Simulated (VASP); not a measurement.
Wanted: the native input for a VASP 6.6.1 run.

- Task: single point
- Functional: LDA
- Potentials or basis: VASP PAW LDA potentials, release 64 (Sn_d, O, Mg)
- Cutoff: 520 eV
- k mesh: 1 × 1 × 1, shifted
- Occupations: fermi-dirac, width 0.01 eV
- Spin: no spin polarisation
- Dipole correction: no
- Further INCAR settings: ALGO = Normal; EDIFF = 1e-06; NBANDS = 112

The structure of MgSn7O15 (a cell with a defect) lies in POSCAR:

```
MgSn7O15
1.0
    4.8274600300      4.8274600300      0.0000000000
   -4.8274600300      4.8274600300      0.0000000000
    0.0000000000      0.0000000000      6.4759066800
Sn O Mg
7 15 1
Direct
    0.0207669600      0.5004476000      0.2356326000
    0.5010013500      0.0010092500      0.2505076800
   -0.0036654200      0.0009702400      0.0008071400
    0.5160908700      0.5010244600      0.0007246000
    0.0200569400      0.5008726600      0.7669410200
    0.5016439500      0.0008272800      0.7504258800
   -0.0001571900      0.0011173200      0.5005898300
   -0.0025848000      0.8024404300      0.2526976000
    0.5092740100      0.3078422400      0.2522136800
   -0.0088381200      0.1990085000      0.2531030900
    0.5038783600      0.6940406000      0.2525323500
    0.2985627500      0.0049830200     -0.0002658500
    0.8224973700      0.5045041400      0.0014555000
    0.2091866600      0.4960784900      0.0010239100
    0.6969976600     -0.0033389400      0.0007852500
   -0.0037251200      0.8023304000      0.7483349700
    0.5128837500      0.3084805200      0.7478245200
   -0.0094459800      0.1995105400      0.7485182200
    0.5042985500      0.6935048800      0.7485184200
    0.3021839100      0.0053088800      0.5008818200
    0.1610820500      0.4990599600      0.5016527500
    0.6978742500     -0.0038856900      0.5005157500
    0.4650607100      0.5005121600      0.5002153500
```

These files were run (other wordings do the same):

INCAR

```
SYSTEM = MgSn7O15
PREC = Accurate
ENCUT = 520
EDIFF = 1E-6
ISMEAR = -1
SIGMA = 0.01
LREAL = .False.
LASPH = .True.
NELM = 120
ALGO = Normal
ISIF = 2
LWAVE = .False.
LCHARG = .False.
NBANDS = 112
GGA_COMPAT = .False.
```

KPOINTS

```
Automatic mesh
0
Gamma
  1 1 1
  0.25 0.25 0.25
```

Potentials or basis: VASP PAW LDA potentials, release 64 (Sn_d, O, Mg).

Run with:

```bash
$ cat potpaw_LDA.64/Sn_d/POTCAR potpaw_LDA.64/O/POTCAR potpaw_LDA.64/Mg/POTCAR > POTCAR
$ mpirun -np 1 vasp_std > vasp.out
```

It gave:

| Property | Result |
| --- | --- |
| Pressure | -9.4 GPa |
| Largest force | 0.271 eV/Å |
| Band gap on the k mesh | 1.73 eV |

Caveat: spin-orbit coupling is left out, which moves the levels of the heavy elements.

It took 3.5 min on 1 thread of Intel Xeon 8259CL, with other jobs on the host, peak memory 0.34 GiB.
